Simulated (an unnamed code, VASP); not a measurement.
## V: VASP beside the unnamed code

Contents of INCAR:

```
SYSTEM = V
  ALGO = Normal
  EDIFF = 1E-7
  ENCUT = 520
  GGA = PS
  ISIF = 2
  ISMEAR = -1
  ISPIN = 2
  LASPH = .TRUE.
  LCHARG = .FALSE.
  LMAXMIX = 4
  LORBIT = 11
  LREAL = .FALSE.
  LWAVE = .FALSE.
  MAGMOM = 1.5 1.5
  NBANDS = 24
  NELM = 150
  NUPDOWN = 3.0
  PREC = Accurate
  SIGMA = 0.05
```

Contents of KPOINTS:

```
k-points
0
G
  10 10 5
  0 0 0
```

POSCAR

```
V
1.0
    2.6042941027      0.0000000000      0.0000000000
   -1.3021470513      2.2553848518      0.0000000000
    0.0000000000      0.0000000000      4.7233360000
V
2
Direct
    0.3333333333      0.6666666667      0.2500000000
    0.6666666667      0.3333333333      0.7500000000
```

input.yaml

```yaml
crystal:
  lattice:
    - [2.6042941027, 0.0, 0.0]
    - [-1.3021470513, 2.2553848518, 0.0]
    - [0.0, 0.0, 4.723336]
  atoms:
    - { symbol: V, position: [0.3333333333, 0.6666666667, 0.25], spin: 1.5 }
    - { symbol: V, position: [0.6666666667, 0.3333333333, 0.75], spin: 1.5 }
hamiltonian:
  xc: pbesol
  pseudopotentials: { kind: paw }
magnetization:
  spin_polarized: true
  initial_magnetization: 3.0
  spin_locking: { lock_magnetization: hard }
kpoints:
  mp_grid: { grid: [10, 10, 5] }
scf:
  occupations: { method: fermi_dirac, width: 0.05 }
  lower_state_search: "off"
output:
  forces: true
  stress: true
  eigenvalues: true
```

Alike in both runs: task single point; functional PBEsol; k mesh 10 × 10 × 5; occupations fermi-dirac, width 0.05 eV; collinear spin; fixed moment 3 μB.

|  | VASP | unnamed code |
| --- | --- | --- |
| version | VASP 6.6.1 | unnamed code |
| potentials or method | VASP PAW PBE potentials, release 64 (V_sv) | unnamed-code PAW |
| plane-wave cutoff (eV) | 520 | 420 |
| valence electrons in the cell | 26 | 26 |

|  | VASP | unnamed code | unnamed code less VASP |
| --- | --- | --- | --- |
| pressure (GPa) | 2.5 | 2.3 | -0.20 |
| traceless stress, the component that is largest in VASP (GPa) | -9.98 | -9.99 | -0.006 |
| net moment per atom (μB) | 1.50 | 1.50 | 0.000 |
| size of the moment on the site where the two differ most (μB) | 1.27 | 1.20 | -0.065 |

VASP's potentials were made for PBE, not for PBEsol. Site moments also hang on the region over which each program counts them. With one functional, cell and mesh, what is left measures potentials, basis and numerics.

How long it took:

|  | VASP | unnamed code |
| --- | --- | --- |
| wall time | not given | 1.8 s |
| run on | 1 core | 2 threads |
| processor | Intel Xeon Platinum 8488C (Sapphire Rapids) | Arm Neoverse V1 |
| launch command | `mpirun -np 1 vasp_std > vasp.out` | `dft run input.yaml --threads 2 --pin off --max-ram 5632MiB --backend cpu --events-out ev --progress --plain --runs-dir out` |

Each run was timed once on a shared host, so it is rough. A time includes anything else that the run computed. The unnamed code was a development build.
